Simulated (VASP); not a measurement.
# Si2P in VASP: a series of runs, part 2 of 2

VASP 6.6.1. Earlier steps stand in the parts before.

## (5) Relaxation of cell and atoms, PBE

File INCAR:

```
SYSTEM = Si2P
PREC = Accurate
ENCUT = 500
EDIFF = 1E-7
ISMEAR = 0
SIGMA = 0.2
LREAL = .FALSE.
LASPH = .TRUE.
NELM = 120
ALGO = Normal
ISIF = 3
LWAVE = .FALSE.
LCHARG = .FALSE.
GGA = PE
IBRION = 2
NSW = 36
EDIFFG = -0.08
GGA_COMPAT = .FALSE.
NELMIN = 4
```

File KPOINTS:

```
Automatic mesh
0
G
  5 5 2
  0 0 0
```

File POSCAR:

```
Si2P
1.0
    3.7500000000      0.0000000000      0.0000000000
   -1.8750000000      3.2475952600      0.0000000000
    0.0000000000      0.0000000000      9.2000000000
Si P
4 2
Direct
    0.3333333300      0.6666666700      0.3020000000
    0.6666666700      0.3333333300      0.6980000000
    0.3333333300      0.6666666700      0.0470000000
    0.6666666700      0.3333333300      0.9530000000
    0.6666666700      0.3333333300      0.3800000000
    0.3333333300      0.6666666700      0.6200000000
```

The run is started by

```
$ cat potpaw_PBE.64/Si/POTCAR potpaw_PBE.64/P/POTCAR > POTCAR
$ mpirun -np 1 vasp_std > vasp.out
```

Wall time 6.7 min (1 thread of Intel Xeon 8481C, shared host); peak memory 0.22 GiB.

The run converged. Its results:

| Quantity | Value |
| --- | --- |
| Free energy | -32.6650 eV |
| Relaxed volume | 21.03 Å³/atom |
| Relaxed cell | a = 3.655 Å, b = 3.655 Å, c = 10.909 Å, α = 90.00°, β = 90.00°, γ = 120.00° |
| Space group after relaxing (to 0.1 Å) | P-3m1 (No. 164) |
| Energy gained by relaxing | 130.4 meV/atom |
| Ionic steps | 25 |
| Pressure after relaxing | 0.1 GPa |
| Largest force after relaxing | 0.079 eV/Å |
| Band gap on the k mesh | 0.47 eV (least direct gap 1.19 eV) |

Forces in eV/Å, atoms in the order of the input:
```
Si   0.000  0.000  0.015
Si   0.000  0.000 -0.015
Si   0.000  0.000  0.079
Si   0.000  0.000 -0.079
P    0.000  0.000 -0.043
P    0.000  0.000  0.043
```

Stress tensor (GPa, compression positive):
```
-0.04  0.00  0.00
 0.00 -0.04  0.00
 0.00  0.00  0.48
```

The path:
```tsv
step	energy change (eV)	largest force (eV/Å)	pressure (GPa)	volume (Å³)
1	0.0000	0.6330	3.68	112.04
2	-0.1521	0.9125	-1.55	119.12
3	-0.1541	0.9316	-2.13	120.07
4	-0.3211	0.8263	-1.88	120.08
5	-0.0939	2.2934	-1.72	119.51
6	-0.4143	0.9183	-1.90	120.02
7	-0.4214	1.1117	-1.91	119.97
8	-0.5388	0.8672	1.97	115.26
9	-0.5389	0.8535	2.19	115.02
10	-0.6497	0.4716	0.96	117.72
11	-0.6621	0.7859	0.48	118.98
12	-0.7057	0.5847	-0.32	121.79
13	-0.7058	0.5601	-0.29	121.66
14	-0.7357	0.2515	-0.25	122.32
15	-0.7404	0.2911	-0.21	122.69
16	-0.7513	0.1329	0.36	122.29
17	-0.7516	0.1404	0.47	122.21
18	-0.7601	0.1195	0.42	122.73
19	-0.7646	0.1682	0.38	123.52
20	-0.7695	0.1188	-0.15	124.69
21	-0.7711	0.1164	-0.61	125.77
22	-0.7753	0.1055	-0.46	125.86
23	-0.7805	0.1163	-0.06	126.08
24	-0.7806	0.1361	0.01	126.11
25	-0.7825	0.0790	0.13	126.18
```

Final structure:
```
Si P
1.0
     3.65461    0.00000    0.00000
    -1.82731    3.16499    0.00000
     0.00000    0.00000   10.90906
Si P
4 2
Direct
  0.33333 0.66667 0.25671
  0.66667 0.33333 0.74329
  0.33333 0.66667 0.03997
  0.66667 0.33333 0.96003
  0.66667 0.33333 0.34565
  0.33333 0.66667 0.65435
```

Levels at points of the mesh, in eV from the valence-band top:
| k point | band 10 | band 11 | band 12 | band 13 | band 14 | band 15 | band 16 | band 17 |
| --- | --- | --- | --- | --- | --- | --- | --- | --- |
| (0.00, 0.00, 0.00) | -1.75 | -1.27 | -0.31 | -0.31 | 1.29 | 1.74 | 2.20 | 2.20 |
| (0.00, 0.00, 0.50) | -1.80 | -0.30 | -0.30 | 0.00 | 1.19 | 1.58 | 2.24 | 2.24 |

Caveat: a cell axis changed by over 15 % at a fixed basis, so the end point is rough; this functional lacks dispersion, which binds layers or chains, so the pressure and a relaxed spacing across them are unreliable; the relaxation stopped at a loose force limit of 0.08 eV/Å, so its end isn't a converged minimum. A k mesh can miss the band edges.

## (6) Single point, PBE

File INCAR:

```
PREC = Accurate ; ENCUT = 500
EDIFF = 1E-6 ; ISMEAR = 0
SIGMA = 0.1 ; LREAL = False
LASPH = True ; NELM = 120
ALGO = Normal ; ISIF = 2
LWAVE = False ; LCHARG = False
GGA = PE ; NBANDS = 38
GGA_COMPAT = False
```

File KPOINTS:

```
Automatic mesh
0
Gamma
  4 2 1
```

File POSCAR:

```
Si2P
1.0
    1.8202942833     -3.1528421834      0.0000000000
   -5.4608828500     -3.1528421834      0.0000000000
    0.0000000000      0.0000000000    -11.7126064726
Si P
8 4
Direct
    0.5000000000      0.8333333333      0.7596748393
    0.0000000000      0.3333333333      0.7596748393
    1.0000000000      0.6666666667      0.2403251607
    0.5000000000      0.1666666667      0.2403251607
    0.5000000000      0.8333333333      0.9617115079
    0.0000000000      0.3333333333      0.9617115079
    1.0000000000      0.6666666667      0.0382884921
    0.5000000000      0.1666666667      0.0382884921
    1.0000000000      0.6666666667      0.6759967833
    0.5000000000      0.1666666667      0.6759967833
    0.5000000000      0.8333333333      0.3240032167
    0.0000000000      0.3333333333      0.3240032167
```

Potentials or basis: VASP PAW PBE potentials, release 64 (Si, P).

The run is started by

```
$ cat potpaw_PBE.64/Si/POTCAR potpaw_PBE.64/P/POTCAR > POTCAR
$ mpirun -np 1 vasp_std > vasp.out
```

Wall time 72 s (1 thread of AMD EPYC (Zen 3), shared host); peak memory 0.31 GiB.

It converged, with:

```
Free energy            : -65.3130 eV
Pressure               : 0.1 GPa
Largest force          : 0.066 eV/Å
Band gap on the k mesh : 0.82 eV
```

Forces on the atoms (eV/Å):
```
Si  -0.019 -0.011  0.062
Si  -0.019 -0.011  0.062
Si   0.019  0.011 -0.062
Si   0.019  0.011 -0.062
Si  -0.014 -0.008 -0.055
Si  -0.014 -0.008 -0.055
Si   0.014  0.008  0.055
Si   0.014  0.008  0.055
P    0.017  0.010 -0.039
P    0.017  0.010 -0.039
P   -0.017 -0.010  0.039
P   -0.017 -0.010  0.039
```

Stress tensor (GPa, compression positive):
```
-0.41 -0.66  0.01
-0.66  0.36  0.01
 0.01  0.01  0.28
```

Levels at points of the mesh, in eV from the valence-band top:
```
           k point  band 23  band 24  band 25  band 26  band 27  band 28  band 29  band 30
(0.00, 0.00, 0.00)    -1.52    -0.91     0.00     0.00     0.82     0.82     1.42     1.58
(0.50, 0.00, 0.00)    -2.00    -2.00    -1.29    -1.29     1.55     1.55     2.19     2.19
(0.00, 0.50, 0.00)    -1.14    -1.14    -1.05    -1.05     1.06     1.06     1.52     1.52
(0.50, 0.50, 0.00)    -1.71    -1.71    -1.56    -1.56     0.82     0.82     0.83     0.83
```

Caveat: the k points lie up to 0.54 Å⁻¹ apart; this functional lacks dispersion, which binds layers or chains, so the pressure and a relaxed spacing across them are unreliable.

## (7) Summary

| task | cell | k mesh | smearing | gap on the mesh (eV) | pressure (GPa) | largest force (eV/Å) |
| --- | --- | --- | --- | --- | --- | --- |
| single point | a = 3.488, b = 3.488, c = 4.443 Å, angles 90.0, 90.0, 60.0°, 3 atoms, atomic positions A | 6 × 6 × 5 | gaussian 0.2 eV | none | -0.1 | - |
| single point | a = 3.651, b = 3.651, c = 11.457 Å, angles 90.0, 90.0, 120.0°, 6 atoms, atomic positions B | 5 × 5 × 2 | gaussian 0.2 eV | 0.76 | -0.1 | 0.02 |
| single point | a = 3.666, b = 6.275, c = 12.525 Å, angles 90.2, 90.3, 90.0°, 12 atoms, atomic positions C | 4 × 2 × 1 | gaussian 0.1 eV | 0.68 | -0.1 | 0.03 |
| relaxation of cell and atoms | relaxed from a = 3.750, b = 3.750, c = 9.200 Å, angles 90.0, 90.0, 120.0°, 6 atoms, atomic positions D | 5 × 5 × 2 | gaussian 0.2 eV | 0.47 | 0.1 | 0.08 |
| single point | a = 3.641, b = 6.306, c = 11.713 Å, 12 atoms, atomic positions E | 4 × 2 × 1 | gaussian 0.1 eV | 0.82 | 0.1 | 0.07 |

Alike in all rows: level PBE; potentials or basis VASP PAW PBE potentials, release 64 (Si, P); no spin polarisation; cutoff (eV) 500.

Caveats: some runs use coarse meshes; this functional lacks dispersion, which binds layers or chains, so the pressure and a relaxed spacing across them are unreliable (at least some runs); an odd number of electrons without spin polarisation forces a metal (at least some runs); a magnetic or distorted state may lie lower (at least some runs); a cell axis changed by over 15 % at a fixed basis, so the end point is rough (at least some runs); the relaxation stopped at a loose force limit of 0.08 eV/Å, so its end isn't a converged minimum (at least some runs).

Absolute energies hang on the potentials; compare differences alone.
